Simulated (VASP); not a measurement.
# C in VASP: single point with PBEsol

Aim: the single point of C with PBEsol.

Program: VASP 6.6.1. These are calculated values, not measurements. Logs are shortened: lines on timing, memory, paths and dates and some standing lists are left out, and cuts for length are marked.

### Step 1. The cell of the first run

The cell holds a sheet with vacuum, 2 atoms: a = 2.459 Å, b = 2.459 Å, c = 23.800 Å, α = 90.00°, β = 90.00°, γ = 120.00°.

### Step 2. Single point, PBEsol

Input file INCAR:

```
PREC     = Accurate       # precision mode
ENCUT    = 520            # plane-wave cutoff, eV
EDIFF    = 1E-6           # SCF threshold, eV
ISMEAR   = 0              # smearing method
SIGMA    = 0.03           # smearing width, eV
LREAL    = F              # projectors in reciprocal space
LASPH    = T              # aspherical terms in the spheres
NELM     = 120            # most SCF steps
ALGO     = Normal         # electronic algorithm
ISIF     = 2              # what is computed and relaxed
LWAVE    = F              # write WAVECAR
LCHARG   = F              # write CHGCAR
LDIPOL   = T            
IDIPOL   = 3            
DIPOL    = 0.5 0.5 0.294
GGA      = PS             # functional
NBANDS   = 11             # bands
GGA_COMPAT= F            
NELMDL   = -8
```

Input file KPOINTS:

```
regular mesh
0
Gamma
  18 18 1
```

Input file POSCAR:

```
C
1.0
    2.4586883799      0.0000000000      0.0000000000
   -1.2293441900      2.1292865970      0.0000000000
    0.0000000000      0.0000000000     23.8000000000
C
2
Direct
    0.3333333333      0.6666666667      0.2941176471
    0.6666666667      0.3333333333      0.2941176471
```

Potentials or basis: VASP PAW PBE potentials, release 64 (C).

The run is started by

```
> cat potpaw_PBE.64/C/POTCAR > POTCAR
> mpirun -np 1 vasp_std > vasp.out
```

OUTCAR:

```text
PREC = Accurate
   ENCUT = 520
   EDIFF = 1E-6
   ISMEAR = 0
   LREAL = F
   LASPH = T
   NELM = 120
   ISIF = 2
   GGA = PS
   NELMDL = -8

 ion  position               nearest neighbor table
   1  0.333  0.667  0.294-   2 1.42   2 1.42   2 1.42
   2  0.667  0.333  0.294-   1 1.42   1 1.42   1 1.42

  LATTYP: Found a hexagonal cell.
 ALAT       =     2.4586883799
 C/A-ratio  =     9.6799578973

  Lattice vectors:

 A1 = (   2.4586883799,   0.0000000000,   0.0000000000)
 A2 = (  -1.2293441900,   2.1292865970,   0.0000000000)
 A3 = (   0.0000000000,   0.0000000000,  23.8000000000)

Analysis of symmetry for initial positions (statically):
=====================================================================
 Subroutine PRICEL returns:
 Original cell was already a primitive cell.

 Routine SETGRP: Setting up the symmetry group for a
 hexagonal supercell.

 Subroutine GETGRP returns: Found 24 space group operations
 (whereof 12 operations were pure point group operations)
 out of a pool of 24 trial point group operations.

The static configuration has the point symmetry C_6v.
 The point group associated with its full space group is D_6h.

Analysis of symmetry for dynamics (positions and initial velocities):
=====================================================================
 Subroutine PRICEL returns:
 Original cell was already a primitive cell.

 Routine SETGRP: Setting up the symmetry group for a
 hexagonal supercell.

 Subroutine GETGRP returns: Found 24 space group operations
 (whereof 12 operations were pure point group operations)
 out of a pool of 24 trial point group operations.

The dynamic configuration has the point symmetry C_6v.
 The point group associated with its full space group is D_6h.

 Subroutine INISYM returns: Found 24 space group operations
 (whereof 12 operations are pure point group operations),
 and found     1 'primitive' translations

----------------------------------------------------------------------------------------

                                     Primitive cell

  volume of cell :     124.5990

  direct lattice vectors                    reciprocal lattice vectors
     2.458688380  0.000000000  0.000000000     0.406720920  0.234820433  0.000000000
    -1.229344190  2.129286597  0.000000000     0.000000000  0.469640865  0.000000000
     0.000000000  0.000000000 23.800000000     0.000000000  0.000000000  0.042016807

  length of vectors
     2.458688380  2.458688380 23.800000000     0.469640865  0.469640865  0.042016807

  position of ions in fractional coordinates (direct lattice)
     0.333333333  0.666666667  0.294117647
     0.666666667  0.333333333  0.294117647

  ion indices of the primitive-cell ions
   primitive index   ion index
                 1           1
                 2           2

----------------------------------------------------------------------------------------

 KPOINTS: regular mesh

Automatic generation of k-mesh.
 Grid dimensions read from file:
 generate k-points for:   18   18    1

 Generating k-lattice:

  Cartesian coordinates                     Fractional coordinates (reciprocal lattice)
     0.022595607  0.013045580  0.000000000     0.055555556 -0.000000000  0.000000000
     0.000000000  0.026091159  0.000000000     0.000000000  0.055555556  0.000000000
     0.000000000  0.000000000  0.042016807     0.000000000  0.000000000  1.000000000

  Length of vectors
     0.026091159  0.026091159  0.042016807

  Shift w.r.t. Gamma in fractional coordinates (k-lattice)
     0.000000000  0.000000000  0.000000000

 Subroutine IBZKPT returns following result:
 ===========================================

 Found     37 irreducible k-points:

 Following reciprocal coordinates:
            Coordinates               Weight
  0.000000  0.000000  0.000000      1.000000
  0.055556 -0.000000  0.000000      6.000000
  0.111111 -0.000000  0.000000      6.000000
  0.166667  0.000000  0.000000      6.000000
  0.222222 -0.000000  0.000000      6.000000
  0.277778 -0.000000  0.000000      6.000000
[... 16 lines left out ...]
  0.333333  0.111111  0.000000     12.000000
  0.388889  0.111111  0.000000     12.000000
 [... further k-points ...]
   k-points           NKPTS =     37   k-points in BZ     NKDIM =     37   number of bands    NBANDS=     11
   number of dos      NEDOS =    301   number of ions     NIONS =      2
   total plane-waves  NPLWV =  58320
   dimension x,y,z NGX =    18 NGY =   18 NGZ =  180
   dimension x,y,z NGXF=    36 NGYF=   36 NGZF=  360
   ions per type =               2
   NGX,Y,Z   is equivalent  to a cutoff of  12.17, 12.17, 12.57 a.u.
   NGXF,Y,Z  is equivalent  to a cutoff of  24.34, 24.34, 25.15 a.u.
 SYSTEM =  unknown system
   PREC   = accura    normal or accurate (medium, high low for compatibility)
   ISTART =      0    job   : 0-new  1-cont  2-samecut
   ICHARG =      2    charge: 1-file 2-atom 10-const
   ISPIN  =      1    spin polarized calculation?
   LNONCOLLINEAR =      F non collinear calculations
   LSORBIT =      F    spin-orbit coupling
   LASPH  =      T    aspherical Exc in radial PAW
   ENCUT  =  520.0 eV  38.22 Ry    6.18 a.u.   4.57  4.57 44.25*2*pi/ulx,y,z
   NELM   =    120;   NELMIN=  2; NELMDL= -8     # of ELM steps
   EDIFF  = 0.1E-05   stopping-criterion for ELM
   LREAL  =      F    real-space projection
   EDIFFG = 0.1E-04   stopping-criterion for IOM
   NSW    =      0    number of steps for IOM
   IBRION =     -1    ionic relax: 0-MD 1-quasi-New 2-CG
   NFREE  =      0    steps in history (QN), initial steepest desc. (CG)
   ISIF   =      2    stress and relaxation
   ISYM   =      2    0-nonsym 1-usesym 2-fastsym
   POTIM  = 0.5000    time-step for ionic-motion
   TEBEG  =    0.0;   TEEND  =   0.0 temperature during run
   PSTRESS=    0.0 pullay stress
   NELECT =       8.0000    total number of electrons
   NUPDOWN=      -1.0000    fix difference up-down
   EMIN   =  10.00;   EMAX   =-10.00  energy-range for DOS
   EFERMI =   0.00;   METHOD = LEGACY
   ISMEAR =     0;   SIGMA  =   0.03  broadening in eV -4-tet -1-fermi 0-gaus
   EFERMI_NEDOS =   21; number of points for ismear=-14 and -15
   IALGO  =     38    algorithm
   IMIX   =      4    mixing-type and parameters
     AMIX     =   0.40;   BMIX     =  1.00
     AMIX_MAG =   1.60;   BMIX_MAG =  1.00
  volume/ion in A,a.u.               =      62.30       420.42
  Fermi-wavevector in a.u.,A,eV,Ry     =   0.655541  1.238793  5.846889  0.429734
  Thomas-Fermi vector in A             =   1.726450
   LORBIT       =      0    0 simple, 1 ext, 2 COOP (PROOUT), +10 PAW based schemes
   GGA     = PS    functional components
   LHFCALC =     F    Hartree Fock is set to
   AEXX    =    0.0000 exact exchange contribution
   IVDW    =     0    specifies the selected vdW correction
   LEPSILON=     F    determine dielectric tensor
   LRPA    =     F    only Hartree local field effects (RPA)
 non-spin polarized calculation
 Gauss-broadening in eV      SIGMA  =   0.03
  energy-cutoff  :      520.00
  volume of cell :      124.60
 maximum number of plane-waves:      3406
   NGX =  9   NGY =  9   NGZ = 89

 dipolmoment           0.000000      0.000000     -0.000000 electrons x Angstroem

 number of electron       7.9999997 magnetization

 dipolmoment           0.000000      0.000000      0.000001 electrons x Angstroem

 Free energy of the ion-electron system (eV)
  ---------------------------------------------------
  ext. energy  EPLUGINS =         0.00000000
  ---------------------------------------------------
  free energy    TOTEN  =       -19.28209581 eV

  energy without entropy =      -19.28188685  energy(sigma->0) =      -19.28199133

 E-fermi :  -3.0345     XC(G=0):  -1.8186

 val. band max:       -3.0344752812   @ k =   0.3333   0.3333   0.0000
 cond. band min:      -3.0344752759   @ k =   0.3333   0.3333   0.0000
 fundamental gap:      0.0000000054
 Fermi energy:        -3.0344752785

 k-point     1 :       0.0000    0.0000    0.0000
  band No.  band energies     occupation
      1     -22.5901      2.00000
      2     -10.7433      2.00000
      3      -6.0373      2.00000
      4      -6.0373      2.00000
      5       0.3434      0.00000
      6       1.1225      0.00000
      7       1.3633      0.00000
      8       1.9680      0.00000
      9       2.2880      0.00000
     10       3.4195      0.00000
     11       3.8488      0.00000

 k-point     2 :       0.0556   -0.0000    0.0000
  band No.  band energies     occupation
      1     -22.5167      2.00000
      2     -10.6553      2.00000
      3      -6.3359      2.00000
      4      -6.1966      2.00000
      5       0.4427      0.00000
      6       1.2236      0.00000
      7       1.4655      0.00000
      8       2.0695      0.00000
      9       2.3894      0.00000
     10       3.5204      0.00000
     11       3.9489      0.00000

 k-point     3 :       0.1111   -0.0000    0.0000
  band No.  band energies     occupation
      1     -22.2970      2.00000
      2     -10.3922      2.00000
      3      -7.1564      2.00000
      4      -6.6191      2.00000
      5       0.7408      0.00000
      6       1.5267      0.00000
      7       1.7722      0.00000
      8       2.3740      0.00000
      9       2.6937      0.00000
     10       3.8229      0.00000
     11       4.2489      0.00000

 k-point     4 :       0.1667    0.0000    0.0000
  band No.  band energies     occupation
      1     -21.9318      2.00000
      2      -9.9572      2.00000
      3      -8.3356      2.00000
      4      -7.1866      2.00000
      5       1.2374      0.00000
      6       2.0310      0.00000
      7       2.2832      0.00000
      8       2.8810      0.00000
      9       3.2006      0.00000
     10       4.3256      0.00000
     11       4.7435      0.00000

 k-point     5 :       0.2222   -0.0000    0.0000
  band No.  band energies     occupation
      1     -21.4232      2.00000
      2      -9.7167      2.00000
      3      -9.3566      2.00000
      4      -7.7889      2.00000
      5       1.9318      0.00000
      6       2.7331      0.00000
      7       2.9987      0.00000
      8       3.5874      0.00000
      9       3.9091      0.00000
     10       4.9447      0.00000
     11       5.1242      0.00000
[... 211 lines left out ...]
 k-point    21 :       0.2222    0.1111    0.0000
  band No.  band energies     occupation
      1     -20.5595      2.00000
      2     -11.1740      2.00000
      3      -9.1809      2.00000
      4      -8.3504      2.00000
      5       3.1218      0.00000
      6       3.1820      0.00000
      7       3.9517      0.00000
      8       4.2254      0.00000
      9       4.8063      0.00000
     10       5.1260      0.00000
     11       6.1073      0.00000

 k-point    22 :       0.2778    0.1111    0.0000
  band No.  band energies     occupation
      1     -19.7778      2.00000
      2     -12.5686      2.00000
      3      -9.6939      2.00000
      4      -7.4683      2.00000
      5       1.7248      0.00000
      6       4.2047      0.00000
      7       5.0425      0.00000
      8       5.3488      0.00000
      9       5.9143      0.00000
     10       5.9371      0.00000
     11       6.2646      0.00000

 k-point    23 :       0.3333    0.1111    0.0000
  band No.  band energies     occupation
      1     -18.8709      2.00000
      2     -13.9535      2.00000
      3     -10.0659      2.00000
      4      -6.5035      2.00000
      5       0.3013      0.00000
      6       5.4507      0.00000
      7       5.8218      0.00000
      8       6.3231      0.00000
      9       6.6795      0.00000
     10       7.2165      0.00000
     11       7.5657      0.00000

 k-point    24 :       0.3889    0.1111    0.0000
  band No.  band energies     occupation
      1     -17.8662      2.00000
      2     -15.2590      2.00000
      3     -10.2914      2.00000
      4      -5.5930      2.00000
      5      -0.9028      0.00000
      6       5.6702      0.00000
      7       6.9501      0.00000
      8       7.7557      0.00000
      9       8.2110      0.00000
     10       8.6934      0.00000
     11       9.0773      0.00000

 [... further k-points ...]

------------------------ aborting loop because EDIFF is reached ----------------------------------------

 vacuum level on the upper side and lower side of the slab       (xc-potential included)        -0.010        -0.010

  FORCE on cell =-STRESS in cart. coord.  units (eV):
  Direction    XX          YY          ZZ          XY          YZ          ZX
  --------------------------------------------------------------------------------------
  -------------------------------------------------------------------------------------
  Total        0.1227339      0.1227339     -0.0103661     -0.0000000     -0.0000000     -0.0000000
  in kB        1.5781944      1.5781944     -0.1332940     -0.0000000     -0.0000000     -0.0000000
  external PRESSURE =       1.0076983 kB  Pullay stress =       0.0000000 kB

 VOLUME and BASIS-vectors are now :
 -----------------------------------------------------------------------------
  energy-cutoff  :      520.00
  volume of cell :      124.60
      direct lattice vectors                 reciprocal lattice vectors
     2.458688380  0.000000000  0.000000000     0.406720920  0.234820433  0.000000000
    -1.229344190  2.129286597  0.000000000     0.000000000  0.469640865  0.000000000
     0.000000000  0.000000000 23.800000000     0.000000000  0.000000000  0.042016807

 POSITION                                       TOTAL-FORCE (eV/Angst)
 -----------------------------------------------------------------------------------
     -0.00000      1.41952      7.00000         0.000000     -0.000000     -0.000000
      1.22934      0.70976      7.00000        -0.000000      0.000000      0.000000
 -----------------------------------------------------------------------------------
    total drift:                                0.000000      0.000000      0.000006

  FREE ENERGIE OF THE ION-ELECTRON SYSTEM (eV)
  ---------------------------------------------------
  free  energy   TOTEN  =       -19.2820958091 eV

  energy  without entropy=      -19.2818868500  energy(sigma->0) =      -19.28199133

 vacuum level on the upper side and lower side of the slab         1.258         1.258
```

It took 74 s on 1 thread of Intel Xeon (Emerald Rapids), shared host; peak memory 0.23 GiB.

Results:

```yaml
Free_energy: -19.2821 eV
Band_gap_on_the_k_mesh: zero (filled and empty bands touch)
```

Caveat: the PAW data sets were made with another functional, which shifts forces and pressure a little.
